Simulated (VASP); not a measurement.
# Sc2Al (P6_3/mmc) in VASP: notebook

The runs below take Sc2Al through single point, with PBEsol.

All numbers are computed with VASP 6.6.1; they aren't measurements. Logs are shortened: lines on timing, memory, paths and dates and some standing lists are left out, and cuts for length are marked.

### 1 The cell of the first run

Symmetry: P6_3/mmc, No. 194, hexagonal system. Conventional cell: a = 4.760 Å, b = 4.760 Å, c = 5.942 Å, α = 90.00°, β = 90.00°, γ = 120.00°. Sc (site symmetry -3m) has 8 Sc at 2.97 to 3.12 Å and 6 Al at 3.12 Å within 3.9 Å. Sc (site symmetry -6m2) has 5 Al at 2.75 to 2.97 Å and 6 Sc at 3.12 Å within 3.6 Å. Within 3.6 Å of Al (site symmetry -6m2) lie 11 Sc at 2.75 to 3.12 Å.

### 2 Single point, PBEsol (19.43 Å³/atom)

File INCAR:

```
PREC = Accurate ; ENCUT = 520
EDIFF = 1E-6 ; ISMEAR = 0
SIGMA = 0.1 ; LREAL = False
LASPH = True ; NELM = 80
ALGO = Fast ; ISIF = 2
LWAVE = False ; LCHARG = True
GGA = PS ; LELF = True
LVHAR = True ; NBANDS = 34
```

File KPOINTS:

```
regular mesh
0
Gamma
  12 12 6
```

File POSCAR:

```
Sc2Al
1.0
    4.7595187803      0.0000000000      0.0000000000
   -2.3797593902      4.1218641736      0.0000000000
    0.0000000000      0.0000000000      5.9420871395
Sc Al
4 2
Direct
    0.0000000000      0.0000000000      0.0000000000
    0.0000000000      0.0000000000      0.5000000000
    0.3333333333      0.6666666667      0.7500000000
    0.6666666667      0.3333333333      0.2500000000
    0.3333333333      0.6666666667      0.2500000000
    0.6666666667      0.3333333333      0.7500000000
```

Potentials or basis: VASP PAW PBE potentials, release 64 (Sc_sv, Al).

Command:

```sh
$ cat potpaw_PBE.64/Sc_sv/POTCAR potpaw_PBE.64/Al/POTCAR > POTCAR
$ mpirun -np 1 vasp_std > vasp.out
```

OUTCAR:

```text
PREC = Accurate
   ENCUT = 520
   EDIFF = 1E-6
   ISMEAR = 0
   LREAL = False
   LASPH = True
   NELM = 80
   ISIF = 2
   GGA = PS

 ion  position               nearest neighbor table
   1  0.000  0.000  0.000-   2 2.97   2 2.97   4 3.12   5 3.12   6 3.12   3 3.12   4 3.12   6 3.12
                             3 3.12   5 3.12   4 3.12   6 3.12   3 3.12   5 3.12
   2  0.000  0.000  0.500-   1 2.97   1 2.97   4 3.12   5 3.12   6 3.12   3 3.12   4 3.12   6 3.12
                             3 3.12   5 3.12   4 3.12   6 3.12   3 3.12   5 3.12
   3  0.333  0.667  0.750-   6 2.75   6 2.75   6 2.75   5 2.97   5 2.97   1 3.12   2 3.12   2 3.12
                             1 3.12   2 3.12   1 3.12
   4  0.667  0.333  0.250-   5 2.75   5 2.75   5 2.75   6 2.97   6 2.97   1 3.12   2 3.12   1 3.12
                             2 3.12   1 3.12   2 3.12
   5  0.333  0.667  0.250-   4 2.75   4 2.75   4 2.75   3 2.97   3 2.97   1 3.12   2 3.12   2 3.12
                             1 3.12   2 3.12   1 3.12
   6  0.667  0.333  0.750-   3 2.75   3 2.75   3 2.75   4 2.97   4 2.97   1 3.12   2 3.12   1 3.12
                             2 3.12   1 3.12   2 3.12

  LATTYP: Found a hexagonal cell.
 ALAT       =     4.7595187803
 C/A-ratio  =     1.2484638498

  Lattice vectors:

 A1 = (   4.7595187803,   0.0000000000,   0.0000000000)
 A2 = (  -2.3797593902,   4.1218641736,   0.0000000000)
 A3 = (   0.0000000000,   0.0000000000,   5.9420871395)

Analysis of symmetry for initial positions (statically):
=====================================================================
 Subroutine PRICEL returns:
 Original cell was already a primitive cell.

 Routine SETGRP: Setting up the symmetry group for a
 hexagonal supercell.

 Subroutine GETGRP returns: Found 24 space group operations
 (whereof 12 operations were pure point group operations)
 out of a pool of 24 trial point group operations.

The static configuration has the point symmetry D_3d.
 The point group associated with its full space group is D_6h.

Analysis of symmetry for dynamics (positions and initial velocities):
=====================================================================
 Subroutine PRICEL returns:
 Original cell was already a primitive cell.

 Routine SETGRP: Setting up the symmetry group for a
 hexagonal supercell.

 Subroutine GETGRP returns: Found 24 space group operations
 (whereof 12 operations were pure point group operations)
 out of a pool of 24 trial point group operations.

The dynamic configuration has the point symmetry D_3d.
 The point group associated with its full space group is D_6h.

 Subroutine INISYM returns: Found 24 space group operations
 (whereof 12 operations are pure point group operations),
 and found     1 'primitive' translations

----------------------------------------------------------------------------------------

                                     Primitive cell

  volume of cell :     116.5724

  direct lattice vectors                    reciprocal lattice vectors
     4.759518780  0.000000000  0.000000000     0.210105275  0.121304337  0.000000000
    -2.379759390  4.121864174  0.000000000     0.000000000  0.242608674  0.000000000
     0.000000000  0.000000000  5.942087139     0.000000000  0.000000000  0.168291036

  length of vectors
     4.759518780  4.759518780  5.942087139     0.242608674  0.242608674  0.168291036

  position of ions in fractional coordinates (direct lattice)
     0.000000000  0.000000000  0.000000000
     0.000000000  0.000000000  0.500000000
     0.333333333  0.666666667  0.750000000
     0.666666667  0.333333333  0.250000000
     0.333333333  0.666666667  0.250000000
     0.666666667  0.333333333  0.750000000

  ion indices of the primitive-cell ions
   primitive index   ion index
                 1           1
                 2           2
                 3           3
                 4           4
                 5           5
                 6           6

----------------------------------------------------------------------------------------

 KPOINTS: regular mesh

Automatic generation of k-mesh.
 Grid dimensions read from file:
 generate k-points for:   12   12    6

 Generating k-lattice:

  Cartesian coordinates                     Fractional coordinates (reciprocal lattice)
     0.017508773  0.010108695  0.000000000     0.083333333  0.000000000  0.000000000
     0.000000000  0.020217389  0.000000000     0.000000000  0.083333333  0.000000000
     0.000000000  0.000000000  0.028048506     0.000000000  0.000000000  0.166666667

  Length of vectors
     0.020217389  0.020217389  0.028048506

  Shift w.r.t. Gamma in fractional coordinates (k-lattice)
     0.000000000  0.000000000  0.000000000

 Subroutine IBZKPT returns following result:
 ===========================================

 Found     76 irreducible k-points:

 Following reciprocal coordinates:
            Coordinates               Weight
  0.000000  0.000000  0.000000      1.000000
  0.083333 -0.000000  0.000000      6.000000
  0.166667  0.000000  0.000000      6.000000
  0.250000  0.000000  0.000000      6.000000
  0.333333  0.000000  0.000000      6.000000
  0.416667  0.000000  0.000000      6.000000
[... 16 lines left out ...]
  0.250000  0.000000  0.166667     12.000000
  0.333333  0.000000  0.166667     12.000000
 [... further k-points ...]
   k-points           NKPTS =     76   k-points in BZ     NKDIM =     76   number of bands    NBANDS=     34
   number of dos      NEDOS =    301   number of ions     NIONS =      6
   total plane-waves  NPLWV =  62208
   dimension x,y,z NGX =    36 NGY =   36 NGZ =   48
   dimension x,y,z NGXF=    72 NGYF=   72 NGZF=   96
   ions per type =               4   2
   NGX,Y,Z   is equivalent  to a cutoff of  12.57, 12.57, 13.43 a.u.
   NGXF,Y,Z  is equivalent  to a cutoff of  25.15, 25.15, 26.86 a.u.
 SYSTEM =  unknown system
   PREC   = accura    normal or accurate (medium, high low for compatibility)
   ISTART =      0    job   : 0-new  1-cont  2-samecut
   ICHARG =      2    charge: 1-file 2-atom 10-const
   ISPIN  =      1    spin polarized calculation?
   LNONCOLLINEAR =      F non collinear calculations
   LSORBIT =      F    spin-orbit coupling
   LASPH  =      T    aspherical Exc in radial PAW
   ENCUT  =  520.0 eV  38.22 Ry    6.18 a.u.   8.85  8.85 11.05*2*pi/ulx,y,z
   NELM   =     80;   NELMIN=  2; NELMDL= -5     # of ELM steps
   EDIFF  = 0.1E-05   stopping-criterion for ELM
   LREAL  =      F    real-space projection
[... 7 lines left out ...]
   TEBEG  =    0.0;   TEEND  =   0.0 temperature during run
   PSTRESS=    0.0 pullay stress
   NELECT =      50.0000    total number of electrons
   NUPDOWN=      -1.0000    fix difference up-down
   EMIN   =  10.00;   EMAX   =-10.00  energy-range for DOS
   EFERMI =   0.00;   METHOD = LEGACY
   ISMEAR =     0;   SIGMA  =   0.10  broadening in eV -4-tet -1-fermi 0-gaus
   EFERMI_NEDOS =   21; number of points for ismear=-14 and -15
   IALGO  =     68    algorithm
   IMIX   =      4    mixing-type and parameters
     AMIX     =   0.40;   BMIX     =  1.00
     AMIX_MAG =   1.60;   BMIX_MAG =  1.00
  volume/ion in A,a.u.               =      19.43       131.11
  Fermi-wavevector in a.u.,A,eV,Ry     =   1.234619  2.333091 20.739140  1.524284
  Thomas-Fermi vector in A             =   2.369302
   LORBIT       =      0    0 simple, 1 ext, 2 COOP (PROOUT), +10 PAW based schemes
   GGA     = PS    functional components
   LHFCALC =     F    Hartree Fock is set to
   AEXX    =    0.0000 exact exchange contribution
   IVDW    =     0    specifies the selected vdW correction
   LEPSILON=     F    determine dielectric tensor
   LRPA    =     F    only Hartree local field effects (RPA)
 non-spin polarized calculation
 RMM-DIIS sequential band-by-band and
 Gauss-broadening in eV      SIGMA  =   0.10
  energy-cutoff  :      520.00
  volume of cell :      116.57
 maximum number of plane-waves:      3178
 NGX is ok and might be reduce to    36

 number of electron      49.9999991 magnetization

 Free energy of the ion-electron system (eV)
  ---------------------------------------------------
  ext. energy  EPLUGINS =         0.00000000
  ---------------------------------------------------
  free energy    TOTEN  =       -36.61697297 eV

  energy without entropy =      -36.58111006  energy(sigma->0) =      -36.59904152

 E-fermi :   5.3618     XC(G=0): -10.5637

 val. band max:        5.3613454979   @ k =   0.2500   0.0833   0.1667
 cond. band min:       5.3643740704   @ k =   0.0833  -0.0000   0.3333
 fundamental gap:      0.0030285725
 Fermi energy:         5.3617625122

 k-point     1 :       0.0000    0.0000    0.0000
  band No.  band energies     occupation
      1     -43.6705      2.00000
      2     -43.5832      2.00000
      3     -43.5538      2.00000
      4     -43.5324      2.00000
      5     -22.6228      2.00000
      6     -22.5372      2.00000
[... 26 lines left out ...]
     33       8.5208      0.00000
     34       9.0834      0.00000

 k-point     2 :       0.0833   -0.0000    0.0000
  band No.  band energies     occupation
      1     -43.6692      2.00000
      2     -43.5831      2.00000
      3     -43.5539      2.00000
      4     -43.5336      2.00000
      5     -22.6290      2.00000
      6     -22.5410      2.00000
[... 26 lines left out ...]
     33       8.4520      0.00000
     34       9.1238      0.00000

 k-point     3 :       0.1667    0.0000    0.0000
  band No.  band energies     occupation
      1     -43.6657      2.00000
      2     -43.5831      2.00000
      3     -43.5540      2.00000
      4     -43.5370      2.00000
      5     -22.6451      2.00000
      6     -22.5507      2.00000
[... 26 lines left out ...]
     33       8.2384      0.00000
     34       8.3168      0.00000
[... 704 lines left out ...]
 k-point    23 :       0.2500    0.0000    0.1667
  band No.  band energies     occupation
      1     -43.6560      2.00000
      2     -43.5902      2.00000
      3     -43.5515      2.00000
      4     -43.5420      2.00000
      5     -22.6354      2.00000
      6     -22.5546      2.00000
[... 26 lines left out ...]
     33       7.7713      0.00000
     34       8.1708      0.00000

 k-point    24 :       0.3333    0.0000    0.1667
  band No.  band energies     occupation
      1     -43.6506      2.00000
      2     -43.5891      2.00000
      3     -43.5529      2.00000
      4     -43.5470      2.00000
      5     -22.6534      2.00000
      6     -22.5654      2.00000
[... 26 lines left out ...]
     33       7.5702      0.00000
     34       8.1024      0.00000

 [... further k-points ...]

------------------------ aborting loop because EDIFF is reached ----------------------------------------

  FORCE on cell =-STRESS in cart. coord.  units (eV):
  Direction    XX          YY          ZZ          XY          YZ          ZX
  --------------------------------------------------------------------------------------
  -------------------------------------------------------------------------------------
  Total        3.8138686      3.8138686      3.7841610     -0.0000000      0.0000000      0.0000000
  in kB       52.4180155     52.4180155     52.0097126     -0.0000000      0.0000000      0.0000000
  external PRESSURE =      52.2819145 kB  Pullay stress =       0.0000000 kB

 VOLUME and BASIS-vectors are now :
 -----------------------------------------------------------------------------
  energy-cutoff  :      520.00
  volume of cell :      116.57
      direct lattice vectors                 reciprocal lattice vectors
     4.759518780  0.000000000  0.000000000     0.210105275  0.121304337  0.000000000
    -2.379759390  4.121864174  0.000000000     0.000000000  0.242608674  0.000000000
     0.000000000  0.000000000  5.942087139     0.000000000  0.000000000  0.168291036

 POSITION                                       TOTAL-FORCE (eV/Angst)
 -----------------------------------------------------------------------------------
      0.00000      0.00000      0.00000         0.000000      0.000000      0.000000
      0.00000      0.00000      2.97104         0.000000      0.000000      0.000000
     -0.00000      2.74791      4.45657         0.000000     -0.000000      0.000000
      2.37976      1.37395      1.48552        -0.000000      0.000000      0.000000
     -0.00000      2.74791      1.48552        -0.000000      0.000000      0.000000
      2.37976      1.37395      4.45657         0.000000     -0.000000      0.000000
 -----------------------------------------------------------------------------------
    total drift:                                0.000000     -0.000000      0.000000

  FREE ENERGIE OF THE ION-ELECTRON SYSTEM (eV)
  ---------------------------------------------------
  free  energy   TOTEN  =       -36.6169729689 eV

  energy  without entropy=      -36.5811100649  energy(sigma->0) =      -36.59904152
```

Run time: 12 min. Hardware: 1 thread of Intel Xeon Platinum 8175M at 2.50GHz (Skylake/Cascade Lake), shared host; peak memory 0.39 GiB.

What came out:

* Free energy: -36.6170 eV
* Pressure: 5.2 GPa
* Band gap on the k mesh: zero (bands 25 and 26 overlap by 0.84 eV)

Levels at points of the mesh, in eV from the Fermi level:
```
           k point  band 22  band 23  band 24  band 25  band 26  band 27  band 28  band 29
(0.00, 0.00, 0.00)    -0.74    -0.67    -0.67    -0.47    -0.47    -0.06    -0.06     2.14
(0.50, 0.00, 0.00)    -1.18    -0.91    -0.78    -0.73     0.21     0.37     0.85     1.27
(0.00, 0.00, 0.50)    -1.60    -1.08    -1.08     0.10     0.10     0.10     0.10     1.73
(0.50, 0.00, 0.50)    -1.15    -0.89    -0.89     0.22     0.22     0.52     0.52     1.25
```

Caveat: the cell stands under pressure; the PAW data sets were made with another functional, which shifts forces and pressure a little.

### 3 Single point, PBEsol (20.05 Å³/atom)

This run uses another cell than the first one, of 20.05 Å³/atom.

File INCAR:

```
ALGO = Fast ; EDIFF = 1E-7
ENCUT = 520 ; GGA = PS
ISIF = 2 ; ISMEAR = 0
LASPH = T ; LCHARG = T
LELF = T ; LREAL = F
LVHAR = T ; LWAVE = F
NBANDS = 34 ; NELM = 60
PREC = Accurate ; SIGMA = 0.1
```

File KPOINTS:

```
k-points
0
Gamma
  12 12 6
```

Changes to POSCAR since step 2:

```diff
@@ -2,5 +2,5 @@
 1.0
-    4.7595187803      0.0000000000      0.0000000000
-   -2.3797593902      4.1218641736      0.0000000000
-    0.0000000000      0.0000000000      5.9420871395
+    4.8055459731      0.0000000000      0.0000000000
+   -2.4027729866      4.1617248918      0.0000000000
+    0.0000000000      0.0000000000      6.0148321711
 Sc Al
```

Potentials or basis: VASP PAW PBE potentials, release 64 (Sc_sv, Al).

Command:

```sh
$ cat potpaw_PBE.64/Sc_sv/POTCAR potpaw_PBE.64/Al/POTCAR > POTCAR
$ mpirun -np 1 vasp_std > vasp.out
```

Run time: 12 min. Hardware: 1 thread of Intel Xeon Platinum 8175M at 2.50GHz (Skylake/Cascade Lake), shared host; peak memory 0.4 GiB.

The run converged. Its results:

* Free energy: -36.7073 eV
* Pressure: 2.5 GPa
* Band gap on the k mesh: zero (bands 25 and 26 overlap by 0.80 eV)

Levels at points of the mesh, in eV from the Fermi level:
```csv
k point,band 22,band 23,band 24,band 25,band 26,band 27,band 28,band 29
"(0.00, 0.00, 0.00)",-0.72,-0.66,-0.66,-0.44,-0.44,-0.06,-0.06,2.02
"(0.50, 0.00, 0.00)",-1.17,-0.96,-0.81,-0.70,0.22,0.37,0.84,1.21
"(0.00, 0.00, 0.50)",-1.55,-1.08,-1.08,0.10,0.10,0.10,0.10,1.64
"(0.50, 0.00, 0.50)",-1.14,-0.88,-0.88,0.21,0.21,0.51,0.51,1.21
```

Caveat: the PAW data sets were made with another functional, which shifts forces and pressure a little.

### 4 Single point, PBEsol

This run uses another cell than the first one, of 20.67 Å³/atom.

File INCAR:

```
SYSTEM = Sc2Al
PREC = Accurate
ENCUT = 520
EDIFF = 1E-7
ISMEAR = 0
SIGMA = 0.1
LREAL = .FALSE.
LASPH = .TRUE.
NELM = 80
ALGO = Fast
ISIF = 2
LWAVE = .FALSE.
LCHARG = .FALSE.
GGA = PS
NBANDS = 34
```

File KPOINTS:

```
Automatic mesh
0
G
  12 12 6
  0 0 0
```

Changes to POSCAR since step 3:

```diff
@@ -2,5 +2,5 @@
 1.0
-    4.8055459731      0.0000000000      0.0000000000
-   -2.4027729866      4.1617248918      0.0000000000
-    0.0000000000      0.0000000000      6.0148321711
+    4.8508989712      0.0000000000      0.0000000000
+   -2.4254494856      4.2010017403      0.0000000000
+    0.0000000000      0.0000000000      6.0854513232
 Sc Al
```

Command:

```sh
$ cat potpaw_PBE.64/Sc_sv/POTCAR potpaw_PBE.64/Al/POTCAR > POTCAR
$ mpirun -np 1 vasp_std > vasp.out
```

It took 14 min on 1 thread of Intel Xeon Platinum 8175M at 2.50GHz (Skylake/Cascade Lake), shared host; peak memory 0.41 GiB.

It converged, with:

```yaml
Free_energy: -36.7380 eV
Pressure: 0.1 GPa
Band_gap_on_the_k_mesh: zero (bands 25 and 26 overlap by 0.76 eV)
```

Levels at points of the mesh, in eV from the Fermi level:
| k point | band 22 | band 23 | band 24 | band 25 | band 26 | band 27 | band 28 | band 29 |
| --- | --- | --- | --- | --- | --- | --- | --- | --- |
| (0.00, 0.00, 0.00) | -0.69 | -0.66 | -0.66 | -0.40 | -0.40 | -0.06 | -0.06 | 1.90 |
| (0.50, 0.00, 0.00) | -1.15 | -1.01 | -0.83 | -0.68 | 0.22 | 0.37 | 0.83 | 1.16 |
| (0.00, 0.00, 0.50) | -1.51 | -1.07 | -1.07 | 0.09 | 0.09 | 0.09 | 0.09 | 1.55 |
| (0.50, 0.00, 0.50) | -1.13 | -0.88 | -0.88 | 0.19 | 0.19 | 0.51 | 0.51 | 1.17 |

Caveat: the PAW data sets were made with another functional, which shifts forces and pressure a little.

### 5 The runs side by side

| cell | further INCAR settings | gap on the mesh (eV) | pressure (GPa) |
| --- | --- | --- | --- |
| a = 4.760, b = 4.760, c = 5.942 Å, angles 90.0, 90.0, 120.0°, 6 atoms | ALGO = Fast; EDIFF = 1e-06; NBANDS = 34 | none | 5.2 |
| a = 4.806, b = 4.806, c = 6.015 Å, angles 90.0, 90.0, 120.0°, 6 atoms | ALGO = Fast; EDIFF = 1e-07; NBANDS = 34 | none | 2.5 |
| a = 4.851, b = 4.851, c = 6.085 Å, angles 90.0, 90.0, 120.0°, 6 atoms | ALGO = Fast; EDIFF = 1e-07; NBANDS = 34 | none | 0.1 |

Alike in all rows: task single point; level PBEsol; potentials or basis VASP PAW PBE potentials, release 64 (Sc_sv, Al); no spin polarisation; k mesh 12 × 12 × 6; cutoff (eV) 520; smearing gaussian 0.1 eV.

Caveats: the PAW data sets were made with another functional, which shifts forces and pressure a little; the cell stands under pressure (at least some runs).

Absolute energies hang on the potentials; compare differences alone.
